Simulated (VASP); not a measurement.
Input of a VASP 6.6.1 run:

INCAR

```
PREC = Accurate
ENCUT = 520
EDIFF = 1E-6
ISMEAR = 0
SIGMA = 0.1
LREAL = F
LASPH = T
NELM = 120
ALGO = Normal
ISIF = 2
LWAVE = F
LCHARG = F
LDIPOL = T
IDIPOL = 3
DIPOL = 0.5 0.5 0.651
GGA = PS
IVDW = 12
NBANDS = 12
GGA_COMPAT = F
NELMDL = -8
```

The input KPOINTS:

```
Automatic mesh
0
Gamma
  5 5 1
```

Contents of POSCAR:

```
H4C
1.0
    5.2351235700      0.0000000000      0.0000000000
   -1.7450411900      4.9357218300      0.0000000000
    0.0000000000      0.0000000000     29.7841605037
H C
4 1
Direct
    0.0000325762      0.0004137751      0.6142861100
    0.1962238840      0.1357870059      0.6634059864
    0.8369012020      0.0702665040      0.6634175414
    0.9667224920      0.7930794882      0.6632872279
   -0.0000224720     -0.0001057819      0.6511766120
```

Potentials or basis: VASP PAW PBE potentials, release 64 (H, C).

Launch:

```bash
$ cat potpaw_PBE.64/H/POTCAR potpaw_PBE.64/C/POTCAR > POTCAR
$ mpirun -np 1 vasp_std > vasp.out
```

Task: Predict the largest force.

Result: 0.042 eV/Å.

Task: Predict the dispersion energy per atom.

Result: -0.004 eV.

Task: Predict the band gap on the k mesh.

Result: 8.11 eV.

Forces in eV/Å, atoms in the order of the input:
```
H    0.000  0.000  0.001
H   -0.003 -0.001  0.014
H    0.003 -0.002  0.013
H    0.001  0.003  0.013
C   -0.001  0.000 -0.042
```

Caveat: the PAW data sets were made with another functional, which shifts forces and pressure a little.

Cost: the PBEsol+D3(BJ) single point behind this (5 atoms in its input) took 2.5 min on one MPI rank of Intel Xeon 8481C. The host was shared with other jobs.
